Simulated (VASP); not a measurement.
# EuMo (Pm-3m) in VASP: single point with PBE

Aim: the single point of EuMo with PBE.

Program: VASP 6.6.1. These are calculated values, not measurements. Logs are shortened: lines on timing, memory, paths and dates and some standing lists are left out, and cuts for length are marked.

## 1. The cell of the first run

It takes space group Pm-3m (No. 221, cubic). Conventional cell: a = 3.531 Å, b = 3.531 Å, c = 3.531 Å, α = 90.00°, β = 90.00°, γ = 90.00°. Within 4.0 Å of Eu (site symmetry m-3m) lie 8 Mo at 3.06 Å and 6 Eu at 3.53 Å. Mo (site symmetry m-3m) has 8 Eu at 3.06 Å and 6 Mo at 3.53 Å within 4.0 Å.

## 2. Single point, PBE, collinear spin, ferromagnetic start

The input, INCAR:

```
SYSTEM = EuMo
PREC = Accurate ; ENCUT = 520
EDIFF = 1E-7 ; ISMEAR = -1
SIGMA = 0.05 ; LREAL = .FALSE.
LASPH = .TRUE. ; NELM = 150
ALGO = Normal ; ISIF = 2
LWAVE = .FALSE. ; LCHARG = .TRUE.
ISPIN = 2 ; MAGMOM = 7 1
LORBIT = 11 ; LMAXMIX = 6
GGA = PE ; LELF = .TRUE.
LVHAR = .TRUE. ; NBANDS = 26
```

The input, KPOINTS:

```
regular mesh
0
G
  6 6 6
  0 0 0
```

The input, POSCAR:

```
EuMo
1.0
    3.5314500000      0.0000000000      0.0000000000
    0.0000000000      3.5314500000      0.0000000000
    0.0000000000      0.0000000000      3.5314500000
Eu Mo
1 1
Direct
    0.5000000000      0.5000000000      0.5000000000
    0.0000000000      0.0000000000      0.0000000000
```

Potentials or basis: VASP PAW PBE potentials, release 64 (Eu, Mo_sv).

On the command line:

```sh
cat potpaw_PBE.64/Eu/POTCAR potpaw_PBE.64/Mo_sv/POTCAR > POTCAR
mpirun -np 1 vasp_std > vasp.out
```

OUTCAR:

```text
SYSTEM = EuMo
   PREC = Accurate
   ENCUT = 520
   EDIFF = 1E-7
   ISMEAR = -1
   LREAL = .FALSE.
   LASPH = .TRUE.
   NELM = 150
   ISIF = 2
   ISPIN = 2
   LORBIT = 11
   GGA = PE

 ion  position               nearest neighbor table
   1  0.500  0.500  0.500-   2 3.06   2 3.06   2 3.06   2 3.06   2 3.06   2 3.06   2 3.06   2 3.06

   2  0.000  0.000  0.000-   1 3.06   1 3.06   1 3.06   1 3.06   1 3.06   1 3.06   1 3.06   1 3.06

  LATTYP: Found a simple cubic cell.
 ALAT       =     3.5314500000

  Lattice vectors:

 A1 = (   3.5314500000,   0.0000000000,   0.0000000000)
 A2 = (   0.0000000000,   3.5314500000,   0.0000000000)
 A3 = (   0.0000000000,   0.0000000000,   3.5314500000)

Analysis of symmetry for initial positions (statically):
=====================================================================
 Subroutine PRICEL returns:
 Original cell was already a primitive cell.

 Routine SETGRP: Setting up the symmetry group for a
 simple cubic supercell.

 Subroutine GETGRP returns: Found 48 space group operations
 (whereof 48 operations were pure point group operations)
 out of a pool of 48 trial point group operations.

The static configuration has the point symmetry O_h .

Analysis of symmetry for dynamics (positions and initial velocities):
=====================================================================
 Subroutine PRICEL returns:
 Original cell was already a primitive cell.

 Routine SETGRP: Setting up the symmetry group for a
 simple cubic supercell.

 Subroutine GETGRP returns: Found 48 space group operations
 (whereof 48 operations were pure point group operations)
 out of a pool of 48 trial point group operations.

The dynamic configuration has the point symmetry O_h .

Analysis of structural, dynamic, and magnetic symmetry:
=====================================================================
 Subroutine PRICEL returns:
 Original cell was already a primitive cell.

 Routine SETGRP: Setting up the symmetry group for a
 simple cubic supercell.

 Subroutine GETGRP returns: Found 48 space group operations
 (whereof 48 operations were pure point group operations)
 out of a pool of 48 trial point group operations.

The overall configuration has the point symmetry O_h .

 Subroutine INISYM returns: Found 48 space group operations
 (whereof 48 operations are pure point group operations),
 and found     1 'primitive' translations

----------------------------------------------------------------------------------------

                                     Primitive cell

  volume of cell :      44.0412

  direct lattice vectors                    reciprocal lattice vectors
     3.531450000  0.000000000  0.000000000     0.283169803  0.000000000  0.000000000
     0.000000000  3.531450000  0.000000000     0.000000000  0.283169803  0.000000000
     0.000000000  0.000000000  3.531450000     0.000000000  0.000000000  0.283169803

  length of vectors
     3.531450000  3.531450000  3.531450000     0.283169803  0.283169803  0.283169803

  position of ions in fractional coordinates (direct lattice)
     0.500000000  0.500000000  0.500000000
     0.000000000  0.000000000  0.000000000

  ion indices of the primitive-cell ions
   primitive index   ion index
                 1           1
                 2           2

----------------------------------------------------------------------------------------

 KPOINTS: regular mesh

Automatic generation of k-mesh.
 Grid dimensions read from file:
 generate k-points for:    6    6    6

 Generating k-lattice:

  Cartesian coordinates                     Fractional coordinates (reciprocal lattice)
     0.047194967  0.000000000  0.000000000     0.166666667  0.000000000  0.000000000
     0.000000000  0.047194967  0.000000000     0.000000000  0.166666667  0.000000000
     0.000000000  0.000000000  0.047194967     0.000000000  0.000000000  0.166666667

  Length of vectors
     0.047194967  0.047194967  0.047194967

  Shift w.r.t. Gamma in fractional coordinates (k-lattice)
     0.000000000  0.000000000  0.000000000

 Subroutine IBZKPT returns following result:
 ===========================================

 Found     20 irreducible k-points:

 Following reciprocal coordinates:
            Coordinates               Weight
  0.000000  0.000000  0.000000      1.000000
  0.166667  0.000000  0.000000      6.000000
  0.333333  0.000000  0.000000      6.000000
  0.500000  0.000000  0.000000      3.000000
  0.166667  0.166667  0.000000     12.000000
  0.333333  0.166667  0.000000     24.000000
[... 12 lines left out ...]
  0.500000  0.500000  0.333333      6.000000
  0.500000  0.500000  0.500000      1.000000
   k-points           NKPTS =     20   k-points in BZ     NKDIM =     20   number of bands    NBANDS=     26
   number of dos      NEDOS =    301   number of ions     NIONS =      2
   total plane-waves  NPLWV =  21952
   dimension x,y,z NGX =    28 NGY =   28 NGZ =   28
   dimension x,y,z NGXF=    56 NGYF=   56 NGZF=   56
   ions per type =               1   1
   NGX,Y,Z   is equivalent  to a cutoff of  13.18, 13.18, 13.18 a.u.
   NGXF,Y,Z  is equivalent  to a cutoff of  26.36, 26.36, 26.36 a.u.
 SYSTEM =  EuMo
   PREC   = accura    normal or accurate (medium, high low for compatibility)
   ISTART =      0    job   : 0-new  1-cont  2-samecut
   ICHARG =      2    charge: 1-file 2-atom 10-const
   ISPIN  =      2    spin polarized calculation?
   LNONCOLLINEAR =      F non collinear calculations
   LSORBIT =      F    spin-orbit coupling
   LASPH  =      T    aspherical Exc in radial PAW
   ENCUT  =  520.0 eV  38.22 Ry    6.18 a.u.   6.57  6.57  6.57*2*pi/ulx,y,z
   NELM   =    150;   NELMIN=  2; NELMDL= -5     # of ELM steps
   EDIFF  = 0.1E-06   stopping-criterion for ELM
   LREAL  =      F    real-space projection
   EDIFFG = 0.1E-05   stopping-criterion for IOM
   NSW    =      0    number of steps for IOM
   IBRION =     -1    ionic relax: 0-MD 1-quasi-New 2-CG
   NFREE  =      0    steps in history (QN), initial steepest desc. (CG)
   ISIF   =      2    stress and relaxation
   ISYM   =      2    0-nonsym 1-usesym 2-fastsym
   POTIM  = 0.5000    time-step for ionic-motion
   TEBEG  =    0.0;   TEEND  =   0.0 temperature during run
   PSTRESS=    0.0 pullay stress
   NELECT =      31.0000    total number of electrons
   NUPDOWN=      -1.0000    fix difference up-down
   EMIN   =  10.00;   EMAX   =-10.00  energy-range for DOS
   EFERMI =   0.00;   METHOD = LEGACY
   ISMEAR =    -1;   SIGMA  =   0.05  broadening in eV -4-tet -1-fermi 0-gaus
   EFERMI_NEDOS =   21; number of points for ismear=-14 and -15
   IALGO  =     38    algorithm
   IMIX   =      4    mixing-type and parameters
     AMIX     =   0.40;   BMIX     =  1.00
     AMIX_MAG =   1.60;   BMIX_MAG =  1.00
  volume/ion in A,a.u.               =      22.02       148.60
  Fermi-wavevector in a.u.,A,eV,Ry     =   1.456271  2.751954 28.854236  2.120727
  Thomas-Fermi vector in A             =   2.573209
   LORBIT       =     11    0 simple, 1 ext, 2 COOP (PROOUT), +10 PAW based schemes
   GGA     = PE    functional components
   LHFCALC =     F    Hartree Fock is set to
   AEXX    =    0.0000 exact exchange contribution
   IVDW    =     0    specifies the selected vdW correction
   LEPSILON=     F    determine dielectric tensor
   LRPA    =     F    only Hartree local field effects (RPA)
 spin polarized calculation
  energy-cutoff  :      520.00
  volume of cell :       44.04
 maximum number of plane-waves:      1213
 NGX is ok and might be reduce to    28
   NGX = 13   NGY = 13   NGZ = 13

 number of electron      31.0000005 magnetization       5.4654701

 Free energy of the ion-electron system (eV)
  ---------------------------------------------------
  ext. energy  EPLUGINS =         0.00000000
  ---------------------------------------------------
  free energy    TOTEN  =       -20.34179631 eV

  energy without entropy =      -20.30588302  energy(sigma->0) =      -20.32383967

 E-fermi :   6.1523     XC(G=0): -11.6718

 val. band max:        6.1315386334   @ k =   0.5000   0.3333   0.3333
 cond. band min:       6.2033397514   @ k =   0.3333   0.3333   0.1667
 fundamental gap:      0.0718011179
 Fermi energy:         6.1522992807

 spin component 1

 k-point     1 :       0.0000    0.0000    0.0000
  band No.  band energies     occupation
      1     -53.7352      1.00000
      2     -34.6495      1.00000
      3     -27.7845      1.00000
      4     -27.7845      1.00000
      5     -27.7845      1.00000
      6     -13.0499      1.00000
[... 18 lines left out ...]
     25      13.7025      0.00000
     26      13.7025      0.00000
[... 527 lines left out ...]
      3     -27.8463      1.00000
      4     -27.8463      1.00000
      5     -27.8463      1.00000
      6     -13.5688      1.00000
[... 18 lines left out ...]
     25      14.3284      0.00000
     26      14.3284      0.00000
 Fermi energy:         6.1522992807

 spin component 2

 k-point     1 :       0.0000    0.0000    0.0000
  band No.  band energies     occupation
      1     -54.3701      1.00000
      2     -31.7556      1.00000
      3     -28.4865      1.00000
      4     -28.4865      1.00000
      5     -28.4865      1.00000
      6     -10.9482      1.00000
[... 18 lines left out ...]
     25      14.5659      0.00000
     26      14.5659      0.00000
[... 528 lines left out ...]
      4     -28.5474      1.00000
      5     -28.5474      1.00000
      6     -11.5760      1.00000
[... 18 lines left out ...]
     25      15.6773      0.00000
     26      15.6773      0.00000

------------------------ aborting loop because EDIFF is reached ----------------------------------------

  FORCE on cell =-STRESS in cart. coord.  units (eV):
  Direction    XX          YY          ZZ          XY          YZ          ZX
  --------------------------------------------------------------------------------------
  -------------------------------------------------------------------------------------
  Total       -0.0494973     -0.0494973     -0.0494973      0.0000000     -0.0000000      0.0000000
  in kB       -1.8006653     -1.8006653     -1.8006653      0.0000000     -0.0000000      0.0000000
  external PRESSURE =      -1.8006653 kB  Pullay stress =       0.0000000 kB

 VOLUME and BASIS-vectors are now :
 -----------------------------------------------------------------------------
  energy-cutoff  :      520.00
  volume of cell :       44.04
      direct lattice vectors                 reciprocal lattice vectors
     3.531450000  0.000000000  0.000000000     0.283169803  0.000000000  0.000000000
     0.000000000  3.531450000  0.000000000     0.000000000  0.283169803  0.000000000
     0.000000000  0.000000000  3.531450000     0.000000000  0.000000000  0.283169803

 POSITION                                       TOTAL-FORCE (eV/Angst)
 -----------------------------------------------------------------------------------
      1.76572      1.76572      1.76572         0.000000      0.000000      0.000000
      0.00000      0.00000      0.00000         0.000000      0.000000      0.000000
 -----------------------------------------------------------------------------------
    total drift:                               -0.000000      0.000000      0.000000

  FREE ENERGIE OF THE ION-ELECTRON SYSTEM (eV)
  ---------------------------------------------------
  free  energy   TOTEN  =       -20.3417963134 eV

  energy  without entropy=      -20.3058830246  energy(sigma->0) =      -20.32383967

 total charge

# of ion       s       p       d       f       tot
--------------------------------------------------
    1        2.097   5.680   0.696   6.375  14.848
    2        2.336   6.038   3.990   0.000  12.365
--------------------------------------------------
tot          4.433  11.718   4.686   6.375  27.212

 magnetization (x)

# of ion       s       p       d       f       tot
--------------------------------------------------
    1        0.004  -0.106   0.104   6.288   6.290
    2       -0.008   0.001  -0.993   0.000  -1.000
--------------------------------------------------
tot         -0.003  -0.106  -0.889   6.288   5.291
```

Wall time 4.2 min (1 thread of Intel Xeon 6975P-C, shared host); peak memory 0.21 GiB.

What came out:

```
Free energy                                           : -20.3418 eV
Pressure                                              : -0.2 GPa
Net moment                                            : 5.47 μB per cell
Site moments                                          : Eu +6.29; Mo -1.00 μB
Valence electrons inside the program's atomic spheres : Eu 14.85; Mo 12.37
```

Caveat: spin-orbit coupling is left out, which moves the levels of the heavy elements; without U or exact exchange the f levels are misplaced, which can close gaps and shift moments and volumes. The state reached can hang on the start; a lower one may exist.
